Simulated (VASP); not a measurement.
A run of VASP 6.6.1:

The input INCAR:

```
SYSTEM = Sn3IrO8
  PREC = Accurate
  ENCUT = 700
  EDIFF = 1E-6
  ISMEAR = 0
  SIGMA = 0.05
  LREAL = .False.
  LASPH = .True.
  NELM = 200
  ALGO = Normal
  ISIF = 2
  LWAVE = .False.
  LCHARG = .False.
  ISPIN = 2
  MAGMOM = 5 0 0 0 0 0 0 0 0 0 0 0
  LORBIT = 11
  LMAXMIX = 4
  LDAU = .True.
  LDAUTYPE = 2
  LDAUL = 2 -1 -1
  LDAUU = 2 0 0
  LDAUJ = 0 0 0
  LDAUPRINT = 1
  GGA = PS
  NBANDS = 70
  GGA_COMPAT = .False.
```

File KPOINTS:

```
regular mesh
0
Gamma
  4 4 3
  0 0 0
```

POSCAR

```
Sn3IrO8
1.0
    4.7373500000      0.0000000000      0.0000000000
    0.0000000000      4.7373500000      0.0000000000
    0.0000000000      0.0000000000      6.3728000000
Ir Sn O
1 3 8
Direct
    1.0000000000      1.0000000000      0.0000000000
    1.0000000000      1.0000000000      0.5000000000
    0.5000000000      0.5000000000      0.2480852912
    0.5000000000      0.5000000000      0.7519147088
    0.2968981925      0.2968981925      0.0000000000
    0.3076883062      0.3076883062      0.5000000000
    0.1906566102      0.8093433898      0.2437520800
    0.1906566102      0.8093433898      0.7562479200
    0.7031018075      0.7031018075      0.0000000000
    0.6923116938      0.6923116938      0.5000000000
    0.8093433898      0.1906566102      0.2437520800
    0.8093433898      0.1906566102      0.7562479200
```

Potentials or basis: VASP PAW PBE potentials, release 64 (Ir_sv_GW, Sn_d, O).

Command:

```console
$ cat potpaw_PBE.64/Ir_sv_GW/POTCAR potpaw_PBE.64/Sn_d/POTCAR potpaw_PBE.64/O/POTCAR > POTCAR
$ mpirun -np 1 vasp_std > vasp.out
```

Hardware: 1 thread of Intel(R) Xeon(R) Platinum 8559C (Emerald Rapids), with other jobs on the host.

Problem. How long does it take, and how much memory?

Solution. Run time: 6.8 min on 1 thread of Intel(R) Xeon(R) Platinum 8559C (Emerald Rapids), with other jobs on the host, peak memory 0.57 GiB. Counts: scf iterations 16, k points 14.
